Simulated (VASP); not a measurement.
Input of a VASP 6.6.1 run:

The input INCAR:

```
SYSTEM = CaH6
PREC = Accurate
ENCUT = 500
EDIFF = 1E-8
ISMEAR = 1
SIGMA = 0.27211386000000004
LREAL = .False.
LASPH = .True.
NELM = 120
ALGO = Normal
ISIF = 2
LWAVE = .False.
LCHARG = .True.
GGA = PE
IBRION = 8
NSW = 1
GGA_COMPAT = .False.
```

The input KPOINTS:

```
regular mesh
0
Gamma
  8 8 8
  0 0 0
```

POSCAR

```
CaH6
1.0
   -1.7487900000      1.7487900000      1.7487900000
    1.7487900000     -1.7487900000      1.7487900000
    1.7487900000      1.7487900000     -1.7487900000
Ca H
1 6
Direct
    0.0000000000      0.0000000000      0.0000000000
    0.5000000000      0.2500000000      0.7500000000
    0.5000000000      0.7500000000      0.2500000000
    0.2500000000      0.7500000000      0.5000000000
    0.7500000000      0.2500000000      0.5000000000
    0.7500000000      0.5000000000      0.2500000000
    0.2500000000      0.5000000000      0.7500000000
```

Potentials or basis: VASP PAW PBE potentials, release 64 (Ca_sv, H).

Run with:

```sh
$ cat potpaw_PBE.64/Ca_sv/POTCAR potpaw_PBE.64/H/POTCAR > POTCAR
$ mpirun -np 1 vasp_std > vasp.out
```

Task: Estimate the highest phonon frequency at Γ.

Result: 1898 cm⁻¹.

Phonon frequencies in cm⁻¹ (negative: imaginary):
| q point | frequencies |
| --- | --- |
| (0.000, 0.000, 0.000) | 0 0 0 944 944 944 1224 1224 1224 1231 1231 1231 1400 1400 1400 1486 1579 1579 1579 1898 1898 |

Caveat: the cell stands under pressure or tension, which shifts response properties.

The PBE phonon run behind this took 4.6 min of wall time on one MPI rank of Intel Xeon 8481C. The host was shared with other jobs.
